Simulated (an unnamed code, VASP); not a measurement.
Two plane-wave programs on AlAs4

```
CELL_PARAMETERS angstrom
3.85000 0.00000 0.00000
-1.92500 3.33420 0.00000
0.00000 0.00000 16.50000
ATOMIC_POSITIONS crystal
Al 0.33333 0.66667 0.07400
Al 0.66667 0.33333 0.92600
As 0.66667 0.33333 0.08000
As 0.33333 0.66667 0.92000
As 0.00000 0.00000 0.23300
As 0.33333 0.66667 0.31200
As 0.66667 0.33333 0.46100
As 0.33333 0.66667 0.53900
As 0.00000 0.00000 0.76700
As 0.66667 0.33333 0.68800
```

Alike in both runs: task relaxation of cell and atoms; functional PBE; k mesh 5 × 5 × 1; occupations gaussian, width 0.2 eV; no spin polarisation.

|  | VASP | unnamed code |
| --- | --- | --- |
| version | VASP 6.6.1 | unnamed code |
| potentials or method | VASP PAW PBE potentials, release 64 (Al, As_d) | scalar-relativistic, plane waves, PAW |
| plane-wave cutoff (eV) | 510 | 420 |
| valence electrons in the cell | 126 | 126 |

VASP gave:

| Property | Result |
| --- | --- |
| gap on the k mesh at the Fermi level, each at its own relaxed structure (eV) | 0.52 |
| relaxed volume (Å³/atom) | 24.57 |
| relaxed length of the cell vector where the two differ most in proportion (Å) | 18.864 |

Problem. Estimate the unnamed code's values.

Solution. gap on the k mesh at the Fermi level, each at its own relaxed structure (eV): 0.49; relaxed volume (Å³/atom): 23.80; relaxed length of the cell vector where the two differ most in proportion (Å): 18.182.

Noted on VASP's run: the volume moved by over 15 %.

Run times:

- unnamed code: 56 s of wall time on 1 thread of an Arm Neoverse V2, started by `dft run input.yaml --threads 1 --pin off --max-ram 2560MiB --backend cpu --events-out ev --progress --plain --runs-dir out`.

Each run was timed once on a shared host, so it is rough. The unnamed code's time covers its whole relaxation, of 9 steps. The unnamed code was a development build.
